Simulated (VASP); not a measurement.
# Mg4SiPt2 (P1) in VASP: single point with PBE

Aim: the single point of Mg4SiPt2 with PBE.

All numbers are computed with VASP 6.6.1; they aren't measurements. Logs are shortened: lines on timing, memory, paths and dates and some standing lists are left out, and cuts for length are marked.

## (1) The cell of the first run

The typed cell holds 7 atoms: a = 4.431 Å, b = 4.302 Å, c = 8.717 Å, α = 90.41°, β = 88.31°, γ = 60.96°.

## (2) Single point, PBE

File INCAR:

```
SYSTEM = Mg4SiPt2
  ALGO = Normal
  EDIFF = 1E-6
  ENCUT = 520
  GGA = PE
  GGA_COMPAT = .False.
  ISIF = 2
  ISMEAR = 1
  LASPH = .True.
  LCHARG = .False.
  LREAL = .False.
  LWAVE = .False.
  NBANDS = 25
  NELM = 120
  PREC = Accurate
  SIGMA = 0.15
```

File KPOINTS:

```
k-points
0
Gamma
  4 4 2
  0 0 0
```

File POSCAR:

```
Mg4SiPt2
1.0
    2.2785580000      3.7994000000      0.0640640000
   -2.1513490000      3.7259550000     -0.0155360000
    0.1598370000      0.0562580000      8.7152620000
Mg Pt Si
4 2 1
Direct
    0.3277180464      0.3090158521      0.5921805841
    0.7398539292      0.6505638315      0.0896836099
    0.3619989219      0.2695247155      0.9470534835
    0.7278290698      0.5879933363      0.4108130568
    0.3736377751      0.2960957027      0.2574989039
    0.6648409822      0.6315013388      0.7636531905
    0.0433731261     -0.0703801328      0.7782777980
```

Potentials or basis: VASP PAW PBE potentials, release 64 (Mg, Pt, Si).

Command:

```sh
$ cat potpaw_PBE.64/Mg/POTCAR potpaw_PBE.64/Pt/POTCAR potpaw_PBE.64/Si/POTCAR > POTCAR
$ mpirun -np 1 vasp_std > vasp.out
```

OUTCAR:

```text
SYSTEM = Mg4SiPt2
   EDIFF = 1E-6
   ENCUT = 520
   GGA = PE
   ISIF = 2
   ISMEAR = 1
   LASPH = .True.
   LREAL = .False.
   NELM = 120
   PREC = Accurate

 ion  position               nearest neighbor table
   1  0.328  0.309  0.592-   7 2.81   4 2.86   6 2.92   5 2.92   6 2.92   7 2.97   6 2.99   4 3.00
                             3 3.10   4 3.11   7 3.27
   2  0.740  0.651  0.090-   3 2.69   3 2.70   5 2.81   4 2.82   6 2.88   5 2.91   5 3.06   3 3.13

   3  0.362  0.270  0.947-   2 2.69   2 2.70   5 2.71   6 2.85   7 2.90   7 2.92   6 2.95   7 2.97
                             1 3.10   2 3.13   6 3.19
   4  0.728  0.588  0.411-   5 2.80   5 2.80   2 2.82   1 2.86   1 3.00   5 3.01   6 3.08   1 3.11

   5  0.374  0.296  0.257-   3 2.71   4 2.80   4 2.80   2 2.81   2 2.91   1 2.92   4 3.01   2 3.06

   6  0.665  0.632  0.764-   7 2.41   7 2.56   7 2.66   3 2.85   2 2.88   1 2.92   1 2.92   3 2.95
                             1 2.99   4 3.08   3 3.19
   7  0.043  0.930  0.778-   6 2.41   6 2.56   6 2.66   1 2.81   3 2.90   3 2.92   1 2.97   3 2.97
                             1 3.27

  LATTYP: Found a triclinic cell.
 ALAT       =     4.4312307948
 B/A-ratio  =     0.9709433868
 C/A-ratio  =     1.9671530374
 COS(alpha) =     0.0071898654
 COS(beta)  =     0.0363979344
 COS(gamma) =     0.4855880108

  Lattice vectors:

 A1 = (  -4.4299070000,  -0.0734450000,  -0.0796000000)
 A2 = (  -2.1513490000,   3.7259550000,  -0.0155360000)
 A3 = (  -0.1598370000,  -0.0562580000,  -8.7152620000)

Analysis of symmetry for initial positions (statically):
=====================================================================
 Subroutine PRICEL returns:
 Original cell was already a primitive cell.

 Routine SETGRP: Setting up the symmetry group for a
 triclinic supercell.

 Subroutine GETGRP returns: Found  1 space group operations
 (whereof  1 operations were pure point group operations)
 out of a pool of  2 trial point group operations.

The static configuration has the point symmetry C_1 .

Analysis of symmetry for dynamics (positions and initial velocities):
=====================================================================
 Subroutine PRICEL returns:
 Original cell was already a primitive cell.

 Routine SETGRP: Setting up the symmetry group for a
 triclinic supercell.

 Subroutine GETGRP returns: Found  1 space group operations
 (whereof  1 operations were pure point group operations)
 out of a pool of  2 trial point group operations.

The dynamic configuration has the point symmetry C_1 .

 Subroutine INISYM returns: Found  1 space group operations
 (whereof  1 operations are pure point group operations),
 and found     1 'primitive' translations

----------------------------------------------------------------------------------------

                                     Primitive cell

  volume of cell :     145.1746

  direct lattice vectors                    reciprocal lattice vectors
     2.278558000  3.799400000  0.064064000     0.223686096  0.129134725 -0.004935959
    -2.151349000  3.725955000 -0.015536000    -0.228064370  0.136718027  0.003300147
     0.159837000  0.056258000  8.715262000    -0.002050820 -0.000705525  0.114783410

  length of vectors
     4.430730314  4.302474236  8.716909117     0.258332364  0.265924927  0.114803897

  position of ions in fractional coordinates (direct lattice)
     0.327718046  0.309015852  0.592180584
     0.739853929  0.650563832  0.089683610
     0.361998922  0.269524715  0.947053483
     0.727829070  0.587993336  0.410813057
     0.373637775  0.296095703  0.257498904
     0.664840982  0.631501339  0.763653191
     0.043373126  0.929619867  0.778277798

  ion indices of the primitive-cell ions
   primitive index   ion index
                 1           1
                 2           2
                 3           3
                 4           4
                 5           5
                 6           6
                 7           7

----------------------------------------------------------------------------------------

 KPOINTS: k-points

Automatic generation of k-mesh.
 Grid dimensions read from file:
 generate k-points for:    4    4    2

 Generating k-lattice:

  Cartesian coordinates                     Fractional coordinates (reciprocal lattice)
     0.055921524  0.032283681 -0.001233990     0.250000000  0.000000000  0.000000000
    -0.057016092  0.034179507  0.000825037    -0.000000000  0.250000000  0.000000000
    -0.001025410 -0.000352763  0.057391705    -0.000000000  0.000000000  0.500000000

  Length of vectors
     0.064583091  0.066481232  0.057401948

  Shift w.r.t. Gamma in fractional coordinates (k-lattice)
     0.000000000  0.000000000  0.000000000

 Subroutine IBZKPT returns following result:
 ===========================================

 Found     20 irreducible k-points:

 Following reciprocal coordinates:
            Coordinates               Weight
  0.000000  0.000000  0.000000      1.000000
  0.250000 -0.000000  0.000000      2.000000
  0.500000 -0.000000  0.000000      1.000000
 -0.000000  0.250000 -0.000000      2.000000
  0.250000  0.250000 -0.000000      2.000000
  0.500000  0.250000  0.000000      2.000000
[... 12 lines left out ...]
  0.250000  0.500000  0.500000      2.000000
  0.500000  0.500000  0.500000      1.000000
   k-points           NKPTS =     20   k-points in BZ     NKDIM =     20   number of bands    NBANDS=     25
   number of dos      NEDOS =    301   number of ions     NIONS =      7
   total plane-waves  NPLWV =  80640
   dimension x,y,z NGX =    36 NGY =   32 NGZ =   70
   dimension x,y,z NGXF=    72 NGYF=   64 NGZF=  140
   ions per type =               4   2   1
   NGX,Y,Z   is equivalent  to a cutoff of  13.51, 12.36, 13.35 a.u.
   NGXF,Y,Z  is equivalent  to a cutoff of  27.02, 24.73, 26.70 a.u.
 SYSTEM =  Mg4SiPt2
   PREC   = accura    normal or accurate (medium, high low for compatibility)
   ISTART =      0    job   : 0-new  1-cont  2-samecut
   ICHARG =      2    charge: 1-file 2-atom 10-const
   ISPIN  =      1    spin polarized calculation?
   LNONCOLLINEAR =      F non collinear calculations
   LSORBIT =      F    spin-orbit coupling
   LASPH  =      T    aspherical Exc in radial PAW
   ENCUT  =  520.0 eV  38.22 Ry    6.18 a.u.   8.24  8.00 16.21*2*pi/ulx,y,z
   NELM   =    120;   NELMIN=  2; NELMDL= -5     # of ELM steps
   EDIFF  = 0.1E-05   stopping-criterion for ELM
   LREAL  =      F    real-space projection
   EDIFFG = 0.1E-04   stopping-criterion for IOM
   NSW    =      0    number of steps for IOM
   IBRION =     -1    ionic relax: 0-MD 1-quasi-New 2-CG
   NFREE  =      0    steps in history (QN), initial steepest desc. (CG)
   ISIF   =      2    stress and relaxation
   ISYM   =      2    0-nonsym 1-usesym 2-fastsym
   POTIM  = 0.5000    time-step for ionic-motion
   TEBEG  =    0.0;   TEEND  =   0.0 temperature during run
   PSTRESS=    0.0 pullay stress
   NELECT =      32.0000    total number of electrons
   NUPDOWN=      -1.0000    fix difference up-down
   EMIN   =  10.00;   EMAX   =-10.00  energy-range for DOS
   EFERMI =   0.00;   METHOD = LEGACY
   ISMEAR =     1;   SIGMA  =   0.15  broadening in eV -4-tet -1-fermi 0-gaus
   EFERMI_NEDOS =   21; number of points for ismear=-14 and -15
   IALGO  =     38    algorithm
   IMIX   =      4    mixing-type and parameters
     AMIX     =   0.40;   BMIX     =  1.00
     AMIX_MAG =   1.60;   BMIX_MAG =  1.00
  volume/ion in A,a.u.               =      20.74       139.96
  Fermi-wavevector in a.u.,A,eV,Ry     =   0.988920  1.868788 13.305996  0.977963
  Thomas-Fermi vector in A             =   2.120482
   LORBIT       =      0    0 simple, 1 ext, 2 COOP (PROOUT), +10 PAW based schemes
   GGA     = PE    functional components
   LHFCALC =     F    Hartree Fock is set to
   AEXX    =    0.0000 exact exchange contribution
   IVDW    =     0    specifies the selected vdW correction
   LEPSILON=     F    determine dielectric tensor
   LRPA    =     F    only Hartree local field effects (RPA)
 non-spin polarized calculation
 Methfessel and Paxton  Order N= 1 SIGMA  =   0.15
  energy-cutoff  :      520.00
  volume of cell :      145.17
 maximum number of plane-waves:      3930
 NGX is ok and might be reduce to    36
   NGX = 17   NGY = 15   NGZ = 33

 number of electron      32.0000002 magnetization

 Free energy of the ion-electron system (eV)
  ---------------------------------------------------
  ext. energy  EPLUGINS =         0.00000000
  ---------------------------------------------------
  free energy    TOTEN  =       -26.28901022 eV

  energy without entropy =      -26.28304451  energy(sigma->0) =      -26.28702165

 E-fermi :   4.3509     XC(G=0):  -9.5338

 val. band max:        4.3479639056   @ k =   0.2500   0.5000  -0.0000
 cond. band min:       4.3643753959   @ k =  -0.2500   0.2500   0.5000
 fundamental gap:      0.0164114902
 Fermi energy:         4.3509197719

 k-point     1 :       0.0000    0.0000    0.0000
  band No.  band energies     occupation
      1      -5.5522      2.00000
      2      -1.5411      2.00000
      3      -0.6376      2.00000
      4      -0.4716      2.00000
      5      -0.4403      2.00000
      6       0.6525      2.00000
[... 17 lines left out ...]
     24       9.5177      0.00000
     25       9.6445      0.00000

 k-point     2 :       0.2500   -0.0000    0.0000
  band No.  band energies     occupation
      1      -4.9378      2.00000
      2      -1.2190      2.00000
      3      -0.7297      2.00000
      4      -0.4629      2.00000
      5      -0.0444      2.00000
      6       0.8062      2.00000
[... 17 lines left out ...]
     24       9.7388      0.00000
     25       9.9724      0.00000

 k-point     3 :       0.5000   -0.0000    0.0000
  band No.  band energies     occupation
      1      -3.8796      2.00000
      2      -1.8954      2.00000
      3      -0.4024      2.00000
      4       0.1066      2.00000
      5       0.2092      2.00000
      6       0.6651      2.00000
[... 17 lines left out ...]
     24       8.6325      0.00000
     25       9.7346      0.00000

 k-point     4 :      -0.0000    0.2500   -0.0000
  band No.  band energies     occupation
      1      -4.9807      2.00000
      2      -1.2373      2.00000
      3      -0.6707      2.00000
      4      -0.3685      2.00000
      5      -0.0874      2.00000
      6       0.7905      2.00000
[... 17 lines left out ...]
     24       9.2434      0.00000
     25       9.8133      0.00000

 k-point     5 :       0.2500    0.2500   -0.0000
  band No.  band energies     occupation
      1      -4.9437      2.00000
      2      -1.2430      2.00000
      3      -0.7254      2.00000
      4      -0.3949      2.00000
      5      -0.0477      2.00000
      6       0.7868      2.00000
[... 17 lines left out ...]
     24       9.3974      0.00000
     25       9.7908      0.00000

 k-point     6 :       0.5000    0.2500    0.0000
  band No.  band energies     occupation
      1      -4.0026      2.00000
      2      -1.4412      2.00000
      3      -0.2841      2.00000
      4      -0.0187      2.00000
      5       0.1296      2.00000
      6       0.5341      2.00000
[... 17 lines left out ...]
     24       9.5029      0.00000
     25       9.7749      0.00000
[... 281 lines left out ...]
 k-point    17 :      -0.2500    0.2500    0.5000
  band No.  band energies     occupation
      1      -4.0733      2.00000
      2      -1.2983      2.00000
      3      -0.5117      2.00000
      4       0.0826      2.00000
      5       0.3074      2.00000
      6       0.4338      2.00000
[... 17 lines left out ...]
     24       9.4400      0.00000
     25      10.4096      0.00000

 k-point    18 :       0.0000    0.5000    0.5000
  band No.  band energies     occupation
      1      -4.1257      2.00000
      2      -1.4751      2.00000
      3      -0.3553      2.00000
      4       0.1751      2.00000
      5       0.2803      2.00000
      6       0.3776      2.00000
[... 17 lines left out ...]
     24       9.6183      0.00000
     25       9.7576      0.00000

 k-point    19 :       0.2500    0.5000    0.5000
  band No.  band energies     occupation
      1      -4.0795      2.00000
      2      -1.4324      2.00000
      3      -0.4658      2.00000
      4       0.2680      2.00000
      5       0.2907      2.00000
      6       0.4136      2.00000
[... 17 lines left out ...]
     24       8.9972      0.00000
     25      10.2551      0.00000

 k-point    20 :       0.5000    0.5000    0.5000
  band No.  band energies     occupation
      1      -3.9675      2.00000
      2      -1.6812      2.00000
      3      -0.4521      2.00000
      4       0.1798      2.00000
      5       0.3000      2.00000
      6       0.3893      2.00000
[... 17 lines left out ...]
     24       9.6424      0.00000
     25       9.7958      0.00000

------------------------ aborting loop because EDIFF is reached ----------------------------------------

  FORCE on cell =-STRESS in cart. coord.  units (eV):
  Direction    XX          YY          ZZ          XY          YZ          ZX
  --------------------------------------------------------------------------------------
  -------------------------------------------------------------------------------------
  Total       -3.4401101     -5.9644400     -3.8176833      0.2971671     -0.4672351     -0.4114919
  in kB      -37.9657662    -65.8247934    -42.1327422      3.2795971     -5.1565029     -4.5413095
  external PRESSURE =     -48.6411006 kB  Pullay stress =       0.0000000 kB

 VOLUME and BASIS-vectors are now :
 -----------------------------------------------------------------------------
  energy-cutoff  :      520.00
  volume of cell :      145.17
      direct lattice vectors                 reciprocal lattice vectors
     2.278558000  3.799400000  0.064064000     0.223686096  0.129134725 -0.004935959
    -2.151349000  3.725955000 -0.015536000    -0.228064370  0.136718027  0.003300147
     0.159837000  0.056258000  8.715262000    -0.002050820 -0.000705525  0.114783410

 POSITION                                       TOTAL-FORCE (eV/Angst)
 -----------------------------------------------------------------------------------
      0.17658      2.42983      5.17720         0.556357      0.062015      0.257702
      0.30055      5.24002      0.81891        -0.081351     -0.591884      0.933294
      0.39637      2.43290      8.27282         0.042817      0.643966     -0.964208
      0.45909      4.97926      3.61784        -0.352925     -0.071090     -0.296369
      0.25551      2.53733      2.26351         0.058618     -0.086906      0.144106
      0.27836      4.92190      6.68822         0.740048      0.282019      0.110772
     -1.77671      3.67230      6.77123        -0.963565     -0.238120     -0.185298
 -----------------------------------------------------------------------------------
    total drift:                                0.000543      0.000294     -0.000071

  FREE ENERGIE OF THE ION-ELECTRON SYSTEM (eV)
  ---------------------------------------------------
  free  energy   TOTEN  =       -26.2890102231 eV

  energy  without entropy=      -26.2830445088  energy(sigma->0) =      -26.28702165
```

Wall time 55 s (1 thread of Intel Xeon 8481C, shared host); peak memory 0.31 GiB.

Results:

```
Free energy            : -26.2890 eV
Pressure               : -4.9 GPa
Largest force          : 1.160 eV/Å
Band gap on the k mesh : zero (bands 16 and 17 overlap by 2.10 eV)
```

Forces on the atoms (eV/Å):
```
Mg   0.556  0.062  0.258
Mg  -0.081 -0.592  0.933
Mg   0.043  0.644 -0.964
Mg  -0.353 -0.071 -0.296
Pt   0.059 -0.087  0.144
Pt   0.740  0.282  0.111
Si  -0.964 -0.238 -0.185
```

Stress tensor (GPa, compression positive):
```
-3.80  0.33 -0.45
 0.33 -6.58 -0.52
-0.45 -0.52 -4.21
```

Caveat: the k points lie up to 0.42 Å⁻¹ apart, too coarse for converged energies and pressures of a metal; spin-orbit coupling is left out, which moves the levels of the heavy elements; forces of over 1 eV/Å act on the atoms, so gaps and moduli don't describe the material at rest.
